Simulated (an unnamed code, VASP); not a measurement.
## Mg4Cd in VASP and in the unnamed code

```
Mg Cd
1.0
     2.40573   -5.26554    0.00000
     2.40573    5.26554    0.00000
     0.00000    0.00000    4.85604
Mg Cd
4 1
Cartesian
  2.4057 -1.5864 0.0000
  2.4057 -3.6306 2.4280
  2.4057 1.5864 0.0000
  2.4057 3.6306 2.4280
  2.4057 0.0000 2.4280
```

Change from the starting cell: relaxed end of: species swapped into the SnI4 type (P-43m, No. 215).

Alike in both runs: task relaxation of cell and atoms; functional PBE; k mesh 8 × 8 × 8; occupations gaussian, width 0.1 eV; no spin polarisation.

|  | VASP | unnamed code |
| --- | --- | --- |
| version | VASP 6.6.1 | unnamed code |
| potentials or method | VASP PAW PBE potentials, release 64 (Mg, Cd) | scalar-relativistic, plane waves, PAW |
| plane-wave cutoff (eV) | 600 | 420 |
| valence electrons in the cell | 20 | 60 |

```csv
,VASP,unnamed code,unnamed code less VASP
"gap on the k mesh at the Fermi level, each at its own relaxed structure (eV)",none,none,-
relaxed volume (Å³/atom),24.55,24.61,+0.060
relaxed length of the cell vector where the two differ most in proportion (Å),4.852,4.856,+0.0043
```

A gap of «none» marks a metal or a gap that the smearing closes. VASP's potentials hold 20 valence electrons a cell and the unnamed code's 60, so a difference there can come from the potentials and not from the codes.

Cost of the runs:

- unnamed code: 19 s of wall time on 1 thread of an AMD EPYC 9R45 (Zen 5), started by `dft run input.yaml --threads 1 --pin off --max-ram 3072MiB --backend cpu --events-out ev --progress --plain --runs-dir out`.

Each time is that of a single run on a shared host, so it is rough. The unnamed code's time covers its whole relaxation, of 2 steps. The unnamed code was a development build.
